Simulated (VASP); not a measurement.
# SrSi23C24 (a cell with a defect) in VASP: single point with PBE

Aim: the single point of SrSi23C24 (a cell with a defect) with PBE.

All numbers are computed with VASP 6.6.1; they aren't measurements. Logs are shortened: lines on timing, memory, paths and dates and some standing lists are left out, and cuts for length are marked.

## (1) The cell of the first run

The cell holds a defect, 48 atoms: a = 6.152 Å, b = 9.228 Å, c = 10.096 Å, α = 90.00°, β = 90.00°, γ = 120.00°.

## (2) Single point, PBE, collinear spin

Input file INCAR:

```
SYSTEM = SrSi23C24
  ALGO = Normal
  EDIFF = 1E-6
  ENCUT = 520
  GGA = PE
  ISIF = 2
  ISMEAR = -1
  ISPIN = 2
  LASPH = .TRUE.
  LCHARG = .FALSE.
  LORBIT = 11
  LREAL = Auto
  LUSENCCL = .FALSE.
  LWAVE = .FALSE.
  MAGMOM = 1 0 0 0 0 0 0 0 0 0 0 0 0 0 0 0 0 0 0 0 0 0 0 0 0 0 0 0 0 0 0 0 0 0 0 0 0 0 0 0 0 0 0 0 0 0 0 0
  NBANDS = 133
  NELECT = 199.0
  NELM = 150
  PREC = Accurate
  SIGMA = 0.01
```

Input file KPOINTS:

```
k-points
0
G
  4 3 2
  0 0 0
```

Input file POSCAR:

```
SrSi23C24
1.0
    6.1520000000      0.0000000000      0.0000000000
   -4.6140000000      7.9916824260      0.0000000000
    0.0000000000      0.0000000000     10.0960000000
Sr Si C
1 23 24
Direct
    0.1597063027      0.2147752552     -0.0039043039
    0.1668314166      0.2223813259      0.5017751249
    0.1685595686      0.5550212862      0.0016725502
    0.1654172804      0.5565542663      0.5027218880
    0.1733793529      0.8881146207      0.0024443499
    0.1665011282      0.8868639677      0.5025167140
    0.6684045214      0.2252944433      0.0041534858
    0.6679514435      0.2237231801      0.5026570626
    0.6740908540      0.5645270487      0.0004691044
    0.6713673168      0.5579683464      0.5029100399
    0.6503671082      0.8812981609      0.0006633910
    0.6627279122      0.8855606506      0.5027923461
    0.3338271944      0.1124294620      0.2601855770
    0.3390281557      0.1075261218      0.7459813702
    0.3348092212      0.4453564351      0.2591370650
    0.3408067706      0.4527775041      0.7502436802
    0.3335262566      0.7780941957      0.2512866632
    0.3294059139      0.7746500894      0.7544103591
    0.8343900917      0.1119384519      0.2596625975
    0.8207173504      0.1063044095      0.7462532655
    0.8346726197      0.4461214325      0.2511879679
    0.8338901673      0.4443649466      0.7525271314
    0.8341902305      0.7791173130      0.2509869795
    0.8343841251      0.7780834595      0.7532213701
    0.1676272358      0.2234880924      0.2279584499
    0.1658289021      0.2217015217      0.6949302903
    0.1680988367      0.5549802953      0.1904982516
    0.1628282767      0.5555264924      0.6879360099
    0.1690613277      0.8918906011      0.1906451357
    0.1643066474      0.8851079742      0.6877632325
    0.6669650058      0.2227343377      0.1920693061
    0.6700727624      0.2265905468      0.6855328445
    0.6669229214      0.5567997365      0.1896132824
    0.6733403477      0.5573014692      0.6885532154
    0.6675595912      0.8908733260      0.1895850853
    0.6612981637      0.8830059667      0.6884382707
    0.3362999149      0.1086200812      0.4466491212
    0.3737569008      0.0876859207      0.9230267771
    0.3384837290      0.4500536919      0.4467561852
    0.3720850727      0.4904227768      0.9259735776
    0.3320941919      0.7768662778      0.4383583516
    0.3180849270      0.7688650001      0.9420291354
    0.8261308696      0.1077289965      0.4465416977
    0.7526990836      0.0836140695      0.9231163189
    0.8335672004      0.4448376202      0.4378380453
    0.8336059207      0.4448712962      0.9408857665
    0.8347596737      0.7790254242      0.4383385251
    0.8455701946      0.7885621119      0.9410073446
```

Potentials or basis: VASP PAW PBE potentials, release 64 (Sr_sv, Si, C).

Launch:

```console
$ cat potpaw_PBE.64/Sr_sv/POTCAR potpaw_PBE.64/Si/POTCAR potpaw_PBE.64/C/POTCAR > POTCAR
$ mpirun -np 1 vasp_std > vasp.out
```

OUTCAR:

```text
SYSTEM = SrSi23C24
   EDIFF = 1E-6
   ENCUT = 520
   GGA = PE
   ISIF = 2
   ISMEAR = -1
   ISPIN = 2
   LASPH = .TRUE.
   LORBIT = 11
   LREAL = Auto
   NELECT = 199.0
   NELM = 150
   PREC = Accurate

 ion  position               nearest neighbor table
   1  0.160  0.215  0.996-  38 2.28  44 2.29  40 2.31  25 2.34  26 3.04   5 3.06   7 3.07   7 3.08
                            20 3.10  11 3.11  14 3.11   3 3.11  16 3.13  19 3.18  13 3.19   9 3.20
   2  0.167  0.222  0.502-  37 1.90  43 1.90  39 1.90  26 1.95  13 3.01  19 3.02  15 3.03  14 3.07
                             8 3.08   8 3.08  20 3.08   4 3.09   6 3.10  10 3.10  12 3.10  16 3.11
   3  0.169  0.555  0.002-  40 1.80  42 1.81  46 1.89  27 1.91  11 2.99  18 3.05   5 3.06   7 3.06
                             9 3.07  16 3.08  22 3.08  21 3.08   9 3.09  17 3.09   1 3.11  15 3.14
   4  0.165  0.557  0.503-  39 1.86  28 1.87  41 1.88  45 1.89  15 3.04   6 3.04  10 3.05  12 3.05
                            16 3.06   8 3.07  22 3.08  18 3.08   2 3.09  21 3.09  17 3.09  10 3.11
   5  0.173  0.888  0.002-  38 1.81  42 1.83  48 1.86  29 1.90  11 2.97   9 3.03  18 3.05  17 3.05
                             1 3.06   3 3.06   7 3.08  23 3.09  24 3.10  14 3.13
   6  0.167  0.887  0.503-  37 1.86  30 1.87  41 1.88  47 1.88  14 3.03  13 3.04  10 3.04   4 3.04
                            12 3.06  17 3.09  24 3.09  12 3.09   2 3.10  18 3.10  23 3.10   8 3.10
   7  0.668  0.225  0.004-  38 1.81  44 1.82  46 1.87  31 1.90  21 3.06   3 3.06   1 3.07   5 3.08
                             1 3.08  22 3.09   9 3.11  11 3.12  13 3.14  19 3.14  14 3.14  20 3.15
   8  0.668  0.224  0.503-  32 1.85  37 1.86  43 1.86  45 1.88  14 3.02  20 3.02  13 3.03  19 3.03
                             4 3.07  10 3.07   2 3.08   2 3.08  22 3.08   6 3.10  21 3.10  12 3.10
   9  0.674  0.565  0.000-  40 1.79  48 1.89  46 1.90  33 1.91  11 3.00  24 3.02   5 3.03  23 3.06
[... 41 lines left out ...]
  35  0.668  0.891  0.190-  17 1.89  23 1.89  19 1.90  11 1.91   1 3.59
  36  0.661  0.883  0.688-  12 1.87  20 1.88  24 1.88  18 1.89
  37  0.336  0.109  0.447-   8 1.86   6 1.86  13 1.88   2 1.90
  38  0.374  0.088  0.923-   7 1.81   5 1.81  14 1.82   1 2.28
  39  0.338  0.450  0.447-   4 1.86  10 1.86  15 1.89   2 1.90
  40  0.372  0.490  0.926-   9 1.79  16 1.80   3 1.80   1 2.31
  41  0.332  0.777  0.438-   6 1.88   4 1.88  12 1.88  17 1.89
  42  0.318  0.769  0.942-   3 1.81   5 1.83  11 1.87  18 1.90
  43  0.826  0.108  0.447-   8 1.86  12 1.86  19 1.89   2 1.90
  44  0.753  0.084  0.923-  11 1.82  20 1.82   7 1.82   1 2.29
  45  0.834  0.445  0.438-   8 1.88  21 1.88   4 1.89  10 1.89
  46  0.834  0.445  0.941-   7 1.87   3 1.89  22 1.90   9 1.90
  47  0.835  0.779  0.438-   6 1.88  10 1.88  12 1.88  23 1.89
  48  0.846  0.789  0.941-   5 1.86  11 1.89   9 1.89  24 1.90   1 3.45

  LATTYP: Found a simple monoclinic cell.
 ALAT       =     6.1520000000
 B/A-ratio  =     1.6410923277
 C/A-ratio  =     1.3228756555
 COS(beta)  =    -0.1889822365

  Lattice vectors:

 A1 = (   6.1520000000,   0.0000000000,   0.0000000000)
 A2 = (   0.0000000000,   0.0000000000,  10.0960000000)
 A3 = (  -1.5380000000,  -7.9916824260,   0.0000000000)

Analysis of symmetry for initial positions (statically):
=====================================================================
 Subroutine PRICEL returns:
 Original cell was already a primitive cell.

 Routine SETGRP: Setting up the symmetry group for a
 simple monoclinic supercell.

 Subroutine GETGRP returns: Found  1 space group operations
 (whereof  1 operations were pure point group operations)
 out of a pool of  4 trial point group operations.

The static configuration has the point symmetry C_1 .

Analysis of symmetry for dynamics (positions and initial velocities):
=====================================================================
 Subroutine PRICEL returns:
 Original cell was already a primitive cell.

 Routine SETGRP: Setting up the symmetry group for a
 simple monoclinic supercell.

 Subroutine GETGRP returns: Found  1 space group operations
 (whereof  1 operations were pure point group operations)
 out of a pool of  4 trial point group operations.

The dynamic configuration has the point symmetry C_1 .

Analysis of structural, dynamic, and magnetic symmetry:
=====================================================================
 Subroutine PRICEL returns:
 Original cell was already a primitive cell.

 Routine SETGRP: Setting up the symmetry group for a
 simple monoclinic supercell.
[... 176 lines left out ...]
 SYSTEM =  SrSi23C24
   PREC   = accura    normal or accurate (medium, high low for compatibility)
   ISTART =      0    job   : 0-new  1-cont  2-samecut
   ICHARG =      2    charge: 1-file 2-atom 10-const
   ISPIN  =      2    spin polarized calculation?
   LNONCOLLINEAR =      F non collinear calculations
   LSORBIT =      F    spin-orbit coupling
   LASPH  =      T    aspherical Exc in radial PAW
   ENCUT  =  520.0 eV  38.22 Ry    6.18 a.u.  11.44 17.16 18.77*2*pi/ulx,y,z
   NELM   =    150;   NELMIN=  2; NELMDL= -5     # of ELM steps
   EDIFF  = 0.1E-05   stopping-criterion for ELM
   LREAL  =      T    real-space projection
   EDIFFG = 0.1E-04   stopping-criterion for IOM
   NSW    =      0    number of steps for IOM
   IBRION =     -1    ionic relax: 0-MD 1-quasi-New 2-CG
   NFREE  =      0    steps in history (QN), initial steepest desc. (CG)
   ISIF   =      2    stress and relaxation
   ISYM   =      2    0-nonsym 1-usesym 2-fastsym
   POTIM  = 0.5000    time-step for ionic-motion
   TEBEG  =    0.0;   TEEND  =   0.0 temperature during run
   PSTRESS=    0.0 pullay stress
   NELECT =     199.0000    total number of electrons
   NUPDOWN=      -1.0000    fix difference up-down
   EMIN   =  10.00;   EMAX   =-10.00  energy-range for DOS
   EFERMI =   0.00;   METHOD = LEGACY
   ISMEAR =    -1;   SIGMA  =   0.01  broadening in eV -4-tet -1-fermi 0-gaus
   EFERMI_NEDOS =   21; number of points for ismear=-14 and -15
   IALGO  =     38    algorithm
   IMIX   =      4    mixing-type and parameters
     AMIX     =   0.40;   BMIX     =  1.00
     AMIX_MAG =   1.60;   BMIX_MAG =  1.00
  volume/ion in A,a.u.               =      10.34        69.78
  Fermi-wavevector in a.u.,A,eV,Ry     =   1.207141  2.281165 19.826256  1.457189
  Thomas-Fermi vector in A             =   2.342787
   LORBIT       =     11    0 simple, 1 ext, 2 COOP (PROOUT), +10 PAW based schemes
   GGA     = PE    functional components
   LHFCALC =     F    Hartree Fock is set to
   AEXX    =    0.0000 exact exchange contribution
   IVDW    =     0    specifies the selected vdW correction
   LEPSILON=     F    determine dielectric tensor
   LRPA    =     F    only Hartree local field effects (RPA)
 spin polarized calculation
  energy-cutoff  :      520.00
  volume of cell :      496.37
 maximum number of plane-waves:     13404
 NGX is ok and might be reduce to    48

 number of electron     198.9999998 magnetization       0.9999914

 Free energy of the ion-electron system (eV)
  ---------------------------------------------------
  ext. energy  EPLUGINS =         0.00000000
  ---------------------------------------------------
  free energy    TOTEN  =      -341.01371384 eV

  energy without entropy =     -341.01371384  energy(sigma->0) =     -341.01371384

 E-fermi :   9.8127     XC(G=0): -11.4239

 val. band max:        9.5978140966   @ k =   0.5000   0.0000   0.5000
 cond. band min:      10.0826562402   @ k =   0.5000   0.0000   0.0000
 fundamental gap:      0.4848421436
 Fermi energy:         9.8127416935

 spin component 1

 k-point     1 :       0.0000    0.0000    0.0000
  band No.  band energies     occupation
      1     -24.2500      1.00000
      2      -7.4506      1.00000
      3      -7.3317      1.00000
      4      -7.2828      1.00000
      5      -7.1657      1.00000
      6      -6.2176      1.00000
[... 1585 lines left out ...]
    110      12.6967      0.00000
    111      12.7936      0.00000
 Fermi energy:         9.8127416935

 spin component 2

 k-point     1 :       0.0000    0.0000    0.0000
  band No.  band energies     occupation
      1     -24.1825      1.00000
      2      -7.4191      1.00000
      3      -7.1958      1.00000
      4      -7.1594      1.00000
      5      -7.1216      1.00000
      6      -6.1916      1.00000
[... 1585 lines left out ...]
    110      12.7110      0.00000
    111      12.8300      0.00000
 [bands above 111 left out]

------------------------ aborting loop because EDIFF is reached ----------------------------------------

  FORCE on cell =-STRESS in cart. coord.  units (eV):
  Direction    XX          YY          ZZ          XY          YZ          ZX
  --------------------------------------------------------------------------------------
  -------------------------------------------------------------------------------------
  Total       44.1523657     48.5796222     44.9131449      0.8587485      1.4796389      0.0234976
  in kB      142.5150318    156.8053330    144.9706755      2.7718689      4.7759794      0.0758454
  external PRESSURE =     148.0970135 kB  Pullay stress =       0.0000000 kB

 VOLUME and BASIS-vectors are now :
 -----------------------------------------------------------------------------
  energy-cutoff  :      520.00
  volume of cell :      496.37
      direct lattice vectors                 reciprocal lattice vectors
     6.152000000  0.000000000  0.000000000     0.162548765  0.093847573 -0.000000000
    -4.614000000  7.991682426  0.000000000     0.000000000  0.125130097  0.000000000
     0.000000000  0.000000000 10.096000000     0.000000000 -0.000000000  0.099049128

 POSITION                                       TOTAL-FORCE (eV/Angst)
 -----------------------------------------------------------------------------------
     -0.00846      1.71642     10.05658        -0.008647     -0.003952      0.025007
      0.00028      1.77720      5.06592        -0.001770      0.001439     -0.001574
     -1.52389      4.43555      0.01689         0.004438      0.004420     -0.010228
     -1.55029      4.44780      5.07548         0.004284     -0.003319     -0.000765
     -3.03113      7.09753      0.02468         0.003480     -0.011703     -0.009437
     -3.06768      7.08754      5.07341        -0.001781      0.003406     -0.000593
[... 40 lines left out ...]
      1.54102      6.22572      4.42547        -0.002509     -0.002489      0.005549
      1.56352      6.30194      9.50041        -0.002285      0.000191     -0.000504
 -----------------------------------------------------------------------------------
    total drift:                                0.010979     -0.008536     -0.023553

  FREE ENERGIE OF THE ION-ELECTRON SYSTEM (eV)
  ---------------------------------------------------
  free  energy   TOTEN  =      -341.0137138363 eV

  energy  without entropy=     -341.0137138363  energy(sigma->0) =     -341.01371384

 total charge

# of ion       s       p       d       tot
------------------------------------------
    1        2.072   5.851   0.579   8.502
    2        0.709   0.935   0.000   1.644
    3        0.717   1.020   0.000   1.736
    4        0.712   0.988   0.000   1.700
    5        0.719   1.028   0.000   1.747
    6        0.712   0.989   0.000   1.702
[... 40 lines left out ...]
   47        0.839   1.719   0.000   2.558
   48        0.845   1.715   0.000   2.560
--------------------------------------------------
tot         38.734  69.943   0.579 109.256

 magnetization (x)

# of ion       s       p       d       tot
------------------------------------------
    1        0.008   0.021   0.078   0.107
    2        0.000   0.000   0.000   0.001
    3       -0.000  -0.001   0.000  -0.001
    4       -0.000   0.000   0.000   0.000
    5       -0.001  -0.002   0.000  -0.003
    6        0.000   0.000   0.000   0.000
[... 40 lines left out ...]
   47       -0.000   0.000   0.000   0.000
   48        0.002   0.009   0.000   0.011
--------------------------------------------------
tot          0.040   0.461   0.078   0.580
```

Run time: 13 min. Hardware: 1 × NVIDIA H100 80GB with 1 thread of AMD EPYC 7R13 (Zen 3), shared host; peak memory 2.3 GiB.

What came out:

```
Free energy                                           : -341.0137 eV
Largest force                                         : 0.081 eV/Å
Net moment                                            : 1.00 μB per cell
Site moments                                          : Sr +0.11; Si +0.00, -0.00 (each value once); C +0.00, +0.01, -0.00, +0.21 (each value once) μB
Valence electrons inside the program's atomic spheres : Sr 8.50; Si 1.64, 1.74, 1.70, 1.75, 1.72, 1.71, 1.68, 1.69 (each value once); C 2.63, 2.50, 2.55, 2.58, 2.54, 2.57, 2.59, 2.56, 2.60, 2.61 (each value once)
```

Forces on the atoms (eV/Å):
```
Sr  -0.009 -0.004  0.025
Si  -0.002  0.001 -0.002
Si   0.004  0.004 -0.010
Si   0.004 -0.003 -0.001
Si   0.003 -0.012 -0.009
Si  -0.002  0.003 -0.001
Si  -0.009  0.017  0.011
Si  -0.002  0.006  0.004
Si  -0.004 -0.005 -0.002
Si  -0.003 -0.003  0.000
Si   0.001 -0.008 -0.003
Si   0.003  0.001  0.000
Si   0.004 -0.006  0.004
Si   0.009 -0.007 -0.004
Si   0.002  0.003 -0.005
Si  -0.002  0.007 -0.012
Si   0.001  0.002  0.002
Si  -0.001  0.006 -0.012
Si  -0.009 -0.009  0.009
Si  -0.008 -0.005 -0.009
Si  -0.002  0.002  0.003
Si  -0.001  0.002 -0.004
Si  -0.002 -0.001 -0.001
Si   0.003  0.002 -0.006
C    0.005  0.013  0.040
C   -0.001 -0.001  0.001
C   -0.009  0.011  0.001
C    0.011  0.001 -0.006
C    0.003  0.000  0.003
C    0.004  0.001 -0.004
C    0.001 -0.006  0.004
C   -0.009 -0.003 -0.007
C    0.002  0.011  0.002
C   -0.010 -0.002 -0.007
C    0.003 -0.002  0.003
C    0.008  0.006 -0.008
C   -0.001  0.001 -0.001
C    0.066 -0.024 -0.005
C    0.000 -0.007  0.002
C    0.008  0.041  0.008
C    0.005 -0.003  0.004
C   -0.004 -0.006  0.009
C    0.004  0.005  0.001
C   -0.073 -0.029 -0.020
C    0.007 -0.003  0.003
C    0.004  0.005 -0.008
C   -0.003 -0.002  0.006
C   -0.002  0.000 -0.001
```

Levels at points of the mesh, in eV from the Fermi level:
Spin up:
| k point | band 97 | band 98 | band 99 | band 100 | band 101 | band 102 | band 103 | band 104 |
| --- | --- | --- | --- | --- | --- | --- | --- | --- |
| (0.00, 0.00, 0.00) | -1.74 | -1.36 | -1.17 | -0.40 | 1.14 | 1.53 | 1.63 | 1.66 |
| (0.50, 0.00, 0.00) | -2.16 | -1.49 | -1.14 | -0.28 | 1.09 | 1.23 | 2.26 | 2.39 |
| (0.00, 0.00, 0.50) | -1.92 | -1.42 | -1.18 | -0.38 | 1.33 | 1.40 | 1.57 | 1.60 |
| (0.50, 0.00, 0.50) | -2.29 | -1.53 | -1.15 | -0.21 | 1.95 | 1.97 | 2.00 | 2.11 |
Spin down:
| k point | band 97 | band 98 | band 99 | band 100 | band 101 | band 102 |
| --- | --- | --- | --- | --- | --- | --- |
| (0.00, 0.00, 0.00) | -1.73 | -1.33 | -1.10 | 0.32 | 1.16 | 1.56 |
| (0.50, 0.00, 0.00) | -1.87 | -1.36 | -1.11 | 0.27 | 1.13 | 1.33 |
| (0.00, 0.00, 0.50) | -1.91 | -1.39 | -1.10 | 0.34 | 1.33 | 1.42 |
| (0.50, 0.00, 0.50) | -1.97 | -1.38 | -1.12 | 0.38 | 1.97 | 1.99 |

Caveat: the cell carries a net charge on a neutralising background, which shifts energy and pressure; the cell is charged against a uniform background, so pressure and absolute levels hang on convention.
